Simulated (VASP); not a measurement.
Input of a VASP 6.6.1 run:

The input INCAR:

```
SYSTEM = Y
  PREC = Accurate
  ENCUT = 520
  EDIFF = 1E-7
  ISMEAR = 1
  SIGMA = 0.1
  LREAL = .False.
  LASPH = .True.
  NELM = 60
  ALGO = Normal
  ISIF = 2
  LWAVE = .False.
  LCHARG = .False.
  GGA = CA
  NBANDS = 18
```

KPOINTS

```
regular mesh
0
Gamma
  10 10 6
  0 0 0
```

The input POSCAR:

```
Y
1.0
    3.5392700426      0.0000000000      0.0000000000
   -1.7696350213      3.0650977678      0.0000000000
    0.0000000000      0.0000000000      5.5248319794
Y
2
Direct
    0.3333333333      0.6666666667      0.2500000000
    0.6666666667      0.3333333333      0.7500000000
```

Potentials or basis: VASP PAW LDA potentials, release 64 (Y_sv).

Launch:

```bash
$ cat potpaw_LDA.64/Y_sv/POTCAR > POTCAR
$ mpirun -np 1 vasp_std > vasp.out
```

Estimate the band gap on the k mesh.

zero (bands 11 and 12 overlap by 1.77 eV).

Predict the pressure.

-0.2 GPa.

Stress tensor (GPa, compression positive):
```
 0.07  0.00  0.00
 0.00  0.07  0.00
 0.00  0.00 -0.60
```

Timing: the LDA single point behind this (2 atoms in its input) took 81 s of wall time on one MPI rank of virtual AMD Turin. The host was shared, so the time is rough.
